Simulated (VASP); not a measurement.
Runs of VASP 6.6.1 on SnTe. The structure is that of space group Fm-3m (No. 225), or close to it. The cells are those of the table. 

```csv
task,level,cell,cutoff (eV),gap on the mesh (eV),pressure (GPa),relaxed volume (Å³/atom)
relaxation of cell and atoms,r2SCAN+D4,"relaxed from a = 4.456 Å, angles 60.0°, 2 atoms",550,0.10,0.0,(a)
relaxation of cell and atoms,revPBE+D3(BJ),"relaxed from a = 4.456 Å, angles 60.0°, 2 atoms",500,0.13,0.0,30.76
single point,PBE+D4,"a = 4.456 Å, angles 60.0°, 2 atoms",500,0.10,0.0,-
relaxation of cell and atoms,PBE+D4,"relaxed from a = 4.456 Å, angles 60.0°, 2 atoms",500,0.10,0.0,-
single point,revPBE+D3(BJ),"a = 4.432 Å, angles 60.0°, 2 atoms",500,0.13,0.0,-
```

Alike in all rows: potentials or basis VASP PAW PBE potentials, release 64 (Sn_d, Te); no spin polarisation; k mesh 6 × 6 × 6; smearing gaussian 0.01 eV.

Problem. Estimate the missing entries.

Solution. (a) 31.99.

Caveats: semilocal functionals underestimate gaps, and a narrow one can read as zero; spin-orbit coupling is left out, which moves the levels of the heavy elements; the PAW data sets were made with another functional, which shifts forces and pressure a little (at least some runs); the relaxation stopped at its first step, so nothing moved (at least some runs).

A k mesh can miss the band edges, and the runs leave out spin-orbit coupling on Sn, Te.

Wall times with 2 atoms in the input: PBE+D4 single point, 9.7 s; revPBE+D3(BJ) single point, 11 s; PBE+D4 cell relaxation, 13 s; revPBE+D3(BJ) cell relaxation, 44 s; r2SCAN+D4 cell relaxation, 4.5 min. They ran on one MPI rank of AMD EPYC (Zen 3) or Intel Xeon 8481C. Launch command: `mpirun -np 1 vasp_std > vasp.out`. The times give a sense of scale, and aren't a controlled comparison. The hosts were shared, so the times are rough.
